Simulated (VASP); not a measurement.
Set up this calculation in VASP 6.6.1, as the native input.

- Task: single point
- Functional: r2SCANh
- Potentials or basis: VASP PAW PBE potentials, release 64 (Pb_d, S)
- Cutoff: 520 eV
- k mesh: 4 × 4 × 4
- Occupations: fermi-dirac, width 0.05 eV
- Spin: no spin polarisation
- Dipole correction: no
- Grid for exact exchange (PRECFOCK): Normal
- Further INCAR settings: ALGO = Normal; EDIFF = 1e-07; NBANDS = 28
- Share of exact exchange: 0.1

Crystal: PbS.

```
CELL_PARAMETERS angstrom
2.07995 -5.99130 0.00000
2.07995 5.99130 0.00000
0.00000 0.00000 4.27932
ATOMIC_POSITIONS crystal
Pb 0.13056 0.86944 0.25000
Pb 0.86944 0.13056 0.75000
S 0.35480 0.64520 0.25000
S 0.64520 0.35480 0.75000
```

These files were run (other wordings do the same):

POSCAR

```
PbS
1.0
    2.0799526950     -5.9912968650      0.0000000000
    2.0799526950      5.9912968650      0.0000000000
    0.0000000000      0.0000000000      4.2793209400
Pb S
2 2
Direct
    0.1305633500      0.8694366500      0.2500000000
    0.8694366500      0.1305633500      0.7500000000
    0.3547970900      0.6452029100      0.2500000000
    0.6452029100      0.3547970900      0.7500000000
```

INCAR.step1

```
SYSTEM = PbS
PREC = Accurate
ENCUT = 520
EDIFF = 1E-5
ISMEAR = -1
SIGMA = 0.05
LREAL = .FALSE.
LASPH = .TRUE.
NELM = 60
ALGO = Normal
ISIF = 2
LWAVE = .TRUE.
LCHARG = .FALSE.
GGA = PE
NBANDS = 28
KPAR = 4
```

INCAR.step2

```
SYSTEM = PbS
PREC = Accurate
ENCUT = 520
EDIFF = 1E-7
ISMEAR = -1
SIGMA = 0.05
LREAL = .FALSE.
LASPH = .TRUE.
NELM = 60
ALGO = Normal
ISIF = 2
LWAVE = .FALSE.
LCHARG = .FALSE.
METAGGA = R2SCAN
LHFCALC = .TRUE.
AEXX = 0.1
LMIXTAU = .TRUE.
PRECFOCK = Normal
ISTART = 1
NBANDS = 28
KPAR = 4
```

KPOINTS

```
Automatic mesh
0
G
  4 4 4
  0 0 0
```

Potentials or basis: VASP PAW PBE potentials, release 64 (Pb_d, S).

Run with:

```bash
$ cat potpaw_PBE.64/Pb_d/POTCAR potpaw_PBE.64/S/POTCAR > POTCAR
$ cp INCAR.step1 INCAR
$ mpirun -np 4 vasp_std > vasp.out
$ cp INCAR.step2 INCAR
$ mpirun -np 4 vasp_std > vasp.out
```

Results of the run:

| Quantity | Value |
| --- | --- |
| Pressure | -0.5 GPa |
| Largest force | 0.121 eV/Å |
| Band gap on the k mesh | 1.99 eV (least direct gap 2.42 eV) |

Caveat: the PAW data sets were made with another functional, which shifts forces and pressure a little; spin-orbit coupling is left out, which moves the levels of the heavy elements.

Wall time 56 min on 4 MPI ranks on Intel(R) Xeon(R) Platinum 8259CL CPU @ 2.50GHz (Skylake/Cascade Lake), on a shared host, peak memory 0.36 GiB a rank.
